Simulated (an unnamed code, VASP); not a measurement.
Two plane-wave programs on TaGe2N3

```
Ta Ge N
1.0
     5.38773    0.00000    0.00000
    -2.69387    4.66591    0.00000
     0.00000    0.00000    3.74629
Ta Ge N
1 2 3
Direct
  0.00000 0.00000 0.00000
  0.33333 0.66667 0.00000
  0.66667 0.33333 0.00000
  0.33333 0.66667 0.50000
  0.66667 0.33333 0.50000
  0.00000 0.00000 0.50000
```

Alike in both runs: task relaxation of cell and atoms; functional PBE; k mesh 9 × 9 × 10; occupations gaussian, width 0.1 eV; no spin polarisation.

|  | VASP | unnamed code |
| --- | --- | --- |
| version | VASP 6.6.1 | unnamed code |
| potentials or method | VASP PAW PBE potentials, release 64 (Ta_pv, Ge_d, N) | scalar-relativistic, plane waves, PAW |
| plane-wave cutoff (eV) | 600 | 420 |
| valence electrons in the cell | 54 | 56 |

|  | VASP | unnamed code | unnamed code less VASP |
| --- | --- | --- | --- |
| gap on the k mesh at the Fermi level, each at its own relaxed structure (eV) | none | none | - |
| relaxed volume (Å³/atom) | 15.63 | 15.70 | +0.061 |
| relaxed length of the cell vector where the two differ most in proportion (Å) | 5.374 | 5.388 | +0.0135 |

A gap of «none» marks a metal or a gap that the smearing closes. VASP's potentials hold 54 valence electrons a cell and the unnamed code's 56, so a difference there can come from the potentials and not from the codes.

Spin-orbit coupling is off throughout.

Cost of the runs:

|  | VASP | unnamed code |
| --- | --- | --- |
| wall time | not given | 28 s |
| run on | 1 core | 1 thread |
| processor | virtual AMD Turin | Intel Xeon Platinum 8375C (Ice Lake) |
| launch command | `mpirun -np 1 vasp_std > vasp.out` | `dft run input.yaml --threads 1 --pin off --max-ram 2048MiB --backend cpu --events-out ev --progress --plain --runs-dir out` |

Each time is that of a single run on a host shared with other jobs, which can slow it. The unnamed code's time covers its whole relaxation, of 2 steps. The unnamed code was a development build. These times show the scale of the cost.
